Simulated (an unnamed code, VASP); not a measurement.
# MgCd2O3: VASP beside the unnamed code

File INCAR:

```
ALGO = Normal
EDIFF = 1E-6
EDIFFG = -0.04
ENCUT = 600
GGA = PE
IBRION = 2
ISIF = 3
ISMEAR = 0
LASPH = T
LCHARG = F
LREAL = F
LWAVE = F
NELM = 60
NSW = 90
PREC = Accurate
SIGMA = 0.1
```

Contents of KPOINTS:

```
k-points
0
Gamma
  6 6 2
```

POSCAR

```
MgCd2O3
1.0
    3.5157431900      0.0000000000      0.0000000000
   -1.7578715900      3.0447229100      0.0000000000
    0.0000000000      0.0000000000      8.6117768800
Mg Cd O
1 2 3
Direct
    0.0000000000      0.0000000000      0.0000000000
    0.3333333300      0.6666666700      0.3333333300
    0.6666666700      0.3333333300      0.6666666700
    0.3333333300      0.6666666700      0.8333333300
    0.6666666700      0.3333333300      0.1666666700
    0.0000000000      0.0000000000      0.5000000000
```

Input for the unnamed code:

```yaml
crystal:
  lattice:
    - [3.51574319, 0.0, 0.0]
    - [-1.75787159, 3.04472291, 0.0]
    - [0.0, 0.0, 8.61177688]
  atoms:
    - { symbol: Mg, position: [0.0, 0.0, 0.0] }
    - { symbol: Cd, position: [0.33333333, 0.66666667, 0.33333333] }
    - { symbol: Cd, position: [0.66666667, 0.33333333, 0.66666667] }
    - { symbol: O, position: [0.33333333, 0.66666667, 0.83333333] }
    - { symbol: O, position: [0.66666667, 0.33333333, 0.16666667] }
    - { symbol: O, position: [0.0, 0.0, 0.5] }
basis:
  ecutwfc: 420
kpoints:
  mp_grid: { grid: [6, 6, 2] }
hamiltonian:
  xc: pbe
scf:
  occupations: { method: gaussian, width: 0.1 }
  lower_state_search: "off"
output:
  forces: true
  stress: true
  eigenvalues: true
relax:
  adjacent_minimum: "off"
  f_tol: 0.04
  max_steps: 70
  cell: { stress_tol: 0.4 }
```

Alike in both runs: task relaxation of cell and atoms; functional PBE; k mesh 6 × 6 × 2; occupations gaussian, width 0.1 eV; no spin polarisation.

|  | VASP | unnamed code |
| --- | --- | --- |
| version | VASP 6.6.1 | unnamed code |
| potentials or method | VASP PAW PBE potentials, release 64 (Mg, Cd, O), cutoff 600 eV | scalar-relativistic, plane waves, PAW |
| valence electrons in the cell | 44 | 68 |

The unnamed code gave:

- gap on the k mesh at the Fermi level, each at its own relaxed structure (eV): 0.60
- relaxed volume (Å³/atom): 12.24
- relaxed cell length with the largest relative difference (Å): 3.237

**Question.** Estimate VASP's values.

**Answer.** gap on the k mesh at the Fermi level, each at its own relaxed structure (eV): 0.57; relaxed volume (Å³/atom): 12.28; relaxed cell length with the largest relative difference (Å): 3.242.

VASP's potentials hold 44 valence electrons a cell and the unnamed code's 68, so a difference there can come from the potentials and not from the codes.

Noted on VASP's run: the volume moved by over 15 %.

Time and hardware:

|  | VASP | unnamed code |
| --- | --- | --- |
| wall time | not given | 33 s |
| run on | 1 core | 1 thread |
| processor | Intel Xeon 6975P-C (Granite Rapids) | Intel Xeon at 2.7 GHz |
| launch command | `mpirun -np 1 vasp_std > vasp.out` | `dft run input.yaml --threads 1 --pin off --max-ram 2560MiB --backend cpu --events-out ev --progress --plain --runs-dir out` |

Each run was timed once on a shared host, so it is rough. The unnamed code's time covers its whole relaxation, of 8 steps. The unnamed code was a development build.
